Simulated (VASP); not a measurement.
TbHgB4: relaxation of cell and atoms with PBE

TbHgB4:

```
Tb B Hg
1.0
     2.44593   -4.05113    0.00000
     2.44593    4.05113    0.00000
     0.00000    0.00000    3.97194
Tb B Hg
1 4 1
Cartesian
  0.0000 0.0000 0.0000
  2.4459 -1.3942 0.0000
  2.4459 1.3942 0.0000
  1.2230 -2.0256 1.9860
  1.2230 2.0256 1.9860
  2.4459 0.0000 1.9860
```

The cell was generated, and may not be a known phase.

| Item | Value |
| --- | --- |
| Program | VASP 6.6.1 |
| Task | relaxation of cell and atoms |
| Functional | PBE |
| Potentials or basis | VASP PAW PBE potentials, release 64 (Tb_3, B, Hg), 4f in core |
| Cutoff | 500 eV |
| k mesh | 4 × 4 × 4 |
| Occupations | gaussian, width 0.2 eV |
| Spin | no spin polarisation |
| Dipole correction | no |
| Further INCAR settings | ALGO = Normal; EDIFF = 1e-07; IBRION = 2; EDIFFG = -0.08; NSW = 36; ISIF = 3 |

- Relaxed volume: 11.94 Å³/atom
- Relaxed cell: a = 5.154 Å, b = 5.154 Å, c = 3.175 Å, α = 90.00°, β = 90.00°, γ = 121.88°
- Space group after relaxing (to 0.1 Å): Cmmm (No. 65)
- Energy gained by relaxing: 429.8 meV/atom
- Ionic steps: 29
- Pressure after relaxing: -0.2 GPa
- Largest force after relaxing: 0.041 eV/Å
- Band gap on the k mesh: zero (an odd number of electrons rules out a gap without spin polarisation)

Forces in eV/Å, atoms in the order of the input:
```
Tb   0.000  0.000  0.000
B    0.000  0.041  0.000
B    0.000 -0.041  0.000
B    0.000  0.000  0.000
B    0.000  0.000  0.000
Hg   0.000  0.000  0.000
```

Stress tensor (GPa, compression positive):
```
 0.39  0.00  0.00
 0.00 -0.68  0.00
 0.00  0.00 -0.23
```

The path:
| step | energy change (eV) | largest force (eV/Å) | pressure (GPa) | volume (Å³) |
| --- | --- | --- | --- | --- |
| 1 | 0.0000 | 1.3546 | -4.07 | 78.71 |
| 2 | -0.6935 | 1.7445 | -2.42 | 74.87 |
| 3 | -1.5154 | 1.7709 | 5.67 | 69.02 |
| 4 | 0.7066 | 0.7209 | 61.10 | 56.93 |
| 5 | -1.6425 | 1.6569 | 9.68 | 67.26 |
| 6 | -2.0272 | 1.2015 | 5.89 | 68.48 |
| 7 | -2.2829 | 0.7126 | 3.56 | 69.81 |
| 8 | -2.3135 | 0.2536 | 4.56 | 72.12 |
| 9 | -2.3120 | 0.0651 | 5.03 | 72.80 |
| 10 | -2.3203 | 0.1651 | 4.83 | 72.46 |
| 11 | -2.3189 | 0.1145 | 4.94 | 72.63 |
| 12 | -2.3773 | 0.0630 | -1.58 | 75.59 |
| 13 | -2.3781 | 0.0698 | -0.97 | 75.28 |
| 14 | -2.3895 | 0.0319 | -0.92 | 74.96 |
| 15 | -2.4076 | 0.3408 | -0.61 | 74.06 |
| 16 | -2.4176 | 0.3932 | -0.35 | 73.68 |
| 17 | -2.4530 | 0.5887 | 0.57 | 72.54 |
| 18 | -2.4685 | 0.9423 | 3.66 | 70.19 |
| 19 | -2.4796 | 0.8058 | 1.88 | 71.34 |
| 20 | -2.4814 | 0.8505 | 2.31 | 71.02 |
| 21 | -2.4872 | 0.8496 | 2.37 | 70.91 |
| 22 | -2.4969 | 0.8338 | 2.63 | 70.60 |
| 23 | -2.5073 | 0.7845 | 2.29 | 70.74 |
| 24 | -2.5338 | 0.6384 | 1.27 | 71.14 |
| 25 | -2.5649 | 0.3541 | -0.66 | 71.96 |
| 26 | -2.5438 | 0.1615 | -4.09 | 73.59 |
| 27 | -2.5701 | 0.1818 | -1.78 | 72.46 |
| 28 | -2.5750 | 0.1318 | -1.23 | 72.16 |
| 29 | -2.5790 | 0.0410 | -0.17 | 71.62 |

Final structure:
```yaml
crystal:
  lattice:
    - [2.50356, -4.50534, 0.00000]
    - [2.50356, 4.50534, 0.00000]
    - [0.00000, 0.00000, 3.17473]
  atoms:
    - { symbol: Tb, position: [0.00000, 0.00000, 0.00000] }
    - { symbol: B, position: [0.72097, 0.27903, 0.00000] }
    - { symbol: B, position: [0.27903, 0.72097, 0.00000] }
    - { symbol: B, position: [0.50000, 0.00000, 0.50000] }
    - { symbol: B, position: [0.00000, 0.50000, 0.50000] }
    - { symbol: Hg, position: [0.50000, 0.50000, 0.50000] }
```

Levels at points of the mesh, in eV from the Fermi level:
| k point | band 15 | band 16 | band 17 | band 18 | band 19 | band 20 |
| --- | --- | --- | --- | --- | --- | --- |
| (0.00, 0.00, 0.00) | -2.15 | -1.15 | 1.95 | 2.11 | 2.54 | 2.90 |
| (0.50, 0.00, 0.00) | -1.92 | -1.65 | -1.49 | 0.66 | 1.83 | 2.92 |
| (0.50, 0.50, 0.00) | -0.66 | -0.55 | 1.02 | 1.51 | 1.92 | 2.55 |
| (0.00, 0.00, 0.50) | -3.10 | -2.75 | -2.69 | -1.32 | 0.51 | 3.47 |
| (0.50, 0.00, 0.50) | -2.06 | -0.67 | 0.53 | 0.80 | 0.91 | 1.40 |
| (0.50, 0.50, 0.50) | -3.70 | -3.40 | 0.66 | 1.33 | 1.38 | 2.30 |

It took 5.6 min on 1 thread of Intel(R) Xeon(R) Platinum 8559C (Emerald Rapids) (shared host), peak memory 0.21 GiB.

Caveat: the k points lie up to 0.49 Å⁻¹ apart in the final cell, too coarse for converged energies and pressures of a metal; a cell axis changed by over 15 % at a fixed basis, so the end point is rough; spin-orbit coupling is left out, which moves the levels of the heavy elements; the 4f electrons are frozen in the core, so they carry no moment and show no levels; an odd number of electrons without spin polarisation forces a metal; a magnetic or distorted state may lie lower; the relaxation stopped at a loose force limit of 0.08 eV/Å, so its end isn't a converged minimum. Spin polarisation is off, so any magnetic state and its effect on volume and gap are missing.
